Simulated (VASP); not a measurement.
Set up this calculation in VASP 6.6.1, as the native input.

* Task: single point
* Functional: PBE
* Potentials or basis: VASP PAW PBE potentials, release 64 (Hf_pv, C)
* Cutoff: 600 eV
* k mesh: 4 × 4 × 3
* Occupations: gaussian, width 0.2 eV
* Spin: no spin polarisation
* Dipole correction: no
* Further INCAR settings: ALGO = Normal; EDIFF = 1e-06; NBANDS = 27

The structure of Hf3C2 lies in POSCAR:

```
Hf3C2
1.0
    4.4159745589      0.0000000000      0.0000000000
   -2.2079872794      3.8243461505      0.0000000000
    0.0000000000      0.0000000000      5.5587502535
Hf C
3 2
Direct
    0.3333333333      0.6666666667      0.5000000000
    0.6666666667      0.3333333333      0.5000000000
    0.0000000000      0.0000000000      0.0000000000
    0.0000000000      0.0000000000      0.6238626634
    0.0000000000      0.0000000000      0.3761373366
```

The cell was generated, and may not be a known phase.

The input as run:

INCAR

```
PREC = Accurate
ENCUT = 600
EDIFF = 1E-6
ISMEAR = 0
SIGMA = 0.2
LREAL = F
LASPH = T
NELM = 120
ALGO = Normal
ISIF = 2
LWAVE = F
LCHARG = F
GGA = PE
NBANDS = 27
GGA_COMPAT = F
```

KPOINTS

```
regular mesh
0
Gamma
  4 4 3
```

Potentials or basis: VASP PAW PBE potentials, release 64 (Hf_pv, C).

Command:

```bash
$ cat potpaw_PBE.64/Hf_pv/POTCAR potpaw_PBE.64/C/POTCAR > POTCAR
$ mpirun -np 1 vasp_std > vasp.out
```

Results of the run:

| Property | Result |
| --- | --- |
| Pressure | -0.5 GPa |
| Largest force | 0.113 eV/Å |
| Band gap on the k mesh | zero (bands 19 and 20 overlap by 1.18 eV) |

Caveat: the k points lie up to 0.41 Å⁻¹ apart, too coarse for converged energies and pressures of a metal; spin-orbit coupling is left out, which moves the levels of the heavy elements.

It took 27 s on 1 thread of Intel(R) Xeon(R) Processor (Emerald Rapids), on a shared host, peak memory 0.24 GiB.
